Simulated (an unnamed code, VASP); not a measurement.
## H7ClO3: VASP beside the unnamed code

```
CELL_PARAMETERS angstrom
3.73612 -5.01784 0.00000
3.73612 5.01784 0.00000
-3.65858 0.00000 5.58291
ATOMIC_POSITIONS crystal
H 0.19542 0.17953 0.55406
H 0.31756 0.07693 0.39778
H 0.17953 0.19542 0.05406
H 0.07693 0.31756 0.89778
H 0.82160 0.68964 0.76075
H 0.53498 0.46568 0.62020
H 0.46568 0.53498 0.12020
H 0.68964 0.82160 0.26075
H 0.48391 0.05098 0.72387
H 0.59078 0.78921 0.72427
H 0.43240 0.93332 0.89102
H 0.05098 0.48391 0.22387
H 0.78921 0.59078 0.22427
H 0.93332 0.43240 0.39102
Cl 0.85730 0.17899 0.52523
Cl 0.17899 0.85730 0.02523
O 0.35912 0.19033 0.56200
O 0.19033 0.35912 0.06200
O 0.64456 0.63669 0.64587
O 0.63669 0.64456 0.14587
O 0.55036 0.97802 0.82685
O 0.97802 0.55036 0.32685
```

Alike in both runs: task electric field gradients; functional r2SCAN; k mesh 4 × 4 × 4; occupations fermi-dirac, width 0.02 eV; no spin polarisation.

|  | VASP | unnamed code |
| --- | --- | --- |
| version | VASP 6.6.1 | unnamed code |
| potentials or method | VASP PAW PBE potentials, release 64 (H_h, Cl, O_h) | plane-wave PAW, scalar-relativistic |
| plane-wave cutoff (eV) | 910 | 500 |
| valence electrons in the cell | 64 | 64 |

|  | VASP | unnamed code | unnamed code less VASP |
| --- | --- | --- | --- |
| gap on the k mesh at the Fermi level (eV) | 5.90 | 5.89 | -0.004 |
| rms of the force components (eV/Å) | 0.038 | 0.056 | +0.0181 |
| size of Vzz on the site where it differs most (V/Å²) | 127.4 | 129.1 | +1.69 |

VASP's potentials were made for PBE, not for r2SCAN. Atom by atom the forces differ by 0.023 eV/Å (rms over components).

Noted on VASP's run: the cutoff is under 1.25 times that of the potentials, so the pressure is a little rough.

Run times:

- unnamed code: 74 s of wall time on 1 thread of an Arm Neoverse V1, started by `dft run input.yaml --threads 1 --pin off --max-ram 2560MiB --backend cpu --events-out ev --progress --plain --runs-dir out`.

Each run was timed once on a host shared with other jobs, which can slow it. A time includes anything else that the run computed. The unnamed code was a development build. These times show the scale of the cost.
